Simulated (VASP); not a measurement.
Input of a VASP 6.6.1 run:

File INCAR:

```
  ALGO = Normal
  EDIFF = 1E-6
  ENCUT = 500
  GGA = PE
  GGA_COMPAT = F
  ISIF = 2
  ISMEAR = 0
  LASPH = T
  LCHARG = F
  LREAL = F
  LWAVE = F
  NBANDS = 32
  NELM = 120
  PREC = Accurate
  SIGMA = 0.15
```

Contents of KPOINTS:

```
k-points
0
Gamma
  3 3 3
```

Contents of POSCAR:

```
HfTeSe5
1.0
   -2.5295181776      4.2285415587      5.2678530813
    2.5295181776     -4.2285415587      5.2678530813
    2.5295181776      4.2285415587     -5.2678530813
Hf Te Se
1 1 5
Direct
    0.5000000000      0.5000000000      0.0000000000
    0.0000000000      0.0000000000      0.0000000000
    0.8170716144      0.5000000000      0.3170716144
    0.1829283856      0.5000000000      0.6829283856
    0.2547396994      0.2547396994      0.0000000000
    0.7452603006      0.7452603006      0.0000000000
    0.5000000000      0.0000000000      0.5000000000
```

Potentials or basis: VASP PAW PBE potentials, release 64 (Hf_pv, Te, Se).

Launch:

```bash
$ cat potpaw_PBE.64/Hf_pv/POTCAR potpaw_PBE.64/Te/POTCAR potpaw_PBE.64/Se/POTCAR > POTCAR
$ mpirun -np 1 vasp_std > vasp.out
```

(1) What does it give for the band gap on the k mesh?

(2) What does it give for the largest force?

(3) What does it give for the pressure?

Results:

(1) zero (bands 23 and 24 overlap by 0.51 eV).

(2) 0.076 eV/Å.

(3) 0.1 GPa.

Caveat: the k points lie up to 0.46 Å⁻¹ apart, too coarse for converged energies and pressures of a metal; spin-orbit coupling is left out, which moves the levels of the heavy elements.

The PBE single point behind this (7 atoms in its input) took 78 s of wall time on one MPI rank of Intel Xeon 8481C. The host was shared with other jobs, which can slow a run.
